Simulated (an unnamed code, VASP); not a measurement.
Be2CdTe3: VASP beside the unnamed code

INCAR

```
SYSTEM = Be2CdTe3
PREC     = Accurate       ! precision mode
ENCUT    = 600            ! plane-wave cutoff, eV
EDIFF    = 1E-6           ! SCF threshold, eV
ISMEAR   = 0              ! smearing method
SIGMA    = 0.1            ! smearing width, eV
LREAL    = .FALSE.        ! projectors in reciprocal space
LASPH    = .TRUE.         ! aspherical terms in the spheres
NELM     = 120            ! most SCF steps
ALGO     = Normal         ! electronic algorithm
ISIF     = 2              ! what is computed and relaxed
LWAVE    = .FALSE.        ! write WAVECAR
LCHARG   = .TRUE.         ! write CHGCAR
GGA      = PE             ! functional
LELF     = .TRUE.         ! ELF
LVHAR    = .TRUE.       
NBANDS   = 46             ! bands
GGA_COMPAT= .FALSE.
```

The input KPOINTS:

```
regular mesh
0
G
  4 4 2
  0 0 0
```

Contents of POSCAR:

```
Be2CdTe3
1.0
    0.0000000000      0.0000000000     -6.0462329981
    2.0849393984     -6.3083142005      3.0231164991
   -8.3397575934      0.0000000000      0.0000000000
Be Cd Te
4 2 6
Direct
    0.3291533933      0.6575787909      0.6643946977
    0.3291533933      0.6575787909      0.1643946977
    0.6715746024      0.3424212091      0.8356053023
    0.6715746024      0.3424212091      0.3356053023
    0.0068050169      0.0000000000      0.5000000000
    0.0068050169      0.0000000000      1.0000000000
    0.0902897628      0.6304081280      0.9076020320
    0.0902897628      0.6304081280      0.4076020320
    0.4598816347      0.3695918720      0.5923979680
    0.4598816347      0.3695918720      0.0923979680
    0.6922955899      1.0000000000      0.7500000000
    0.6922955899      0.0000000000      0.2500000000
```

Input for the unnamed code:

```yaml
crystal:
  lattice:
    - [0.0, 0.0, -6.0462329981]
    - [2.0849393984, -6.3083142005, 3.0231164991]
    - [-8.3397575934, 0.0, 0.0]
  atoms:
    - { symbol: Be, position: [0.3291533933, 0.6575787909, 0.6643946977] }
    - { symbol: Be, position: [0.3291533933, 0.6575787909, 0.1643946977] }
    - { symbol: Be, position: [0.6715746024, 0.3424212091, 0.8356053023] }
    - { symbol: Be, position: [0.6715746024, 0.3424212091, 0.3356053023] }
    - { symbol: Cd, position: [0.0068050169, 0.0, 0.5] }
    - { symbol: Cd, position: [0.0068050169, 0.0, 1.0] }
    - { symbol: Te, position: [0.0902897628, 0.630408128, 0.907602032] }
    - { symbol: Te, position: [0.0902897628, 0.630408128, 0.407602032] }
    - { symbol: Te, position: [0.4598816347, 0.369591872, 0.592397968] }
    - { symbol: Te, position: [0.4598816347, 0.369591872, 0.092397968] }
    - { symbol: Te, position: [0.6922955899, 1.0, 0.75] }
    - { symbol: Te, position: [0.6922955899, 0.0, 0.25] }
basis:
  ecutwfc: 420
kpoints:
  mp_grid: { grid: [4, 4, 2] }
hamiltonian:
  xc: pbe
scf:
  occupations: { method: gaussian, width: 0.1 }
  lower_state_search: "off"
output:
  forces: true
  stress: true
  eigenvalues: true
```

Alike in both runs: task single point; functional PBE; k mesh 4 × 4 × 2; occupations gaussian, width 0.1 eV; no spin polarisation.

|  | VASP | unnamed code |
| --- | --- | --- |
| version | VASP 6.6.1 | unnamed code |
| potentials or method | VASP PAW PBE potentials, release 64 (Be, Cd, Te) | scalar-relativistic, plane waves, PAW |
| plane-wave cutoff (eV) | 600 | 420 |
| valence electrons in the cell | 68 | 144 |

The unnamed code gave:

```
gap on the k mesh at the Fermi level (eV)                     : 1.76
least direct gap on the mesh (eV)                             : 1.86
pressure (GPa)                                                : 0.1
traceless stress, the component that is largest in VASP (GPa) : 0.24
rms of the force components (eV/Å)                            : 0.006
```

Problem. Estimate VASP's values.

Solution. gap on the k mesh at the Fermi level (eV): 1.75; least direct gap on the mesh (eV): 1.84; pressure (GPa): 0.2; traceless stress, the component that is largest in VASP (GPa): 0.24; rms of the force components (eV/Å): 0.009.

Atom by atom the forces differ by 0.003 eV/Å (rms over components). With one functional, cell and mesh, what is left measures potentials, basis and numerics. VASP's potentials hold 68 valence electrons a cell and the unnamed code's 144, so a difference there can come from the potentials and not from the codes.

Neither program's run includes spin-orbit coupling.

Time and hardware:

- unnamed code: 29 s of wall time on 1 thread of an Arm Neoverse V2, started by `dft run input.yaml --threads 1 --pin off --max-ram 2560MiB --backend cpu --events-out ev --progress --plain --runs-dir out`.

Each run was timed once on a shared host, so it is rough. A time includes anything else that the run computed. The unnamed code was a development build.
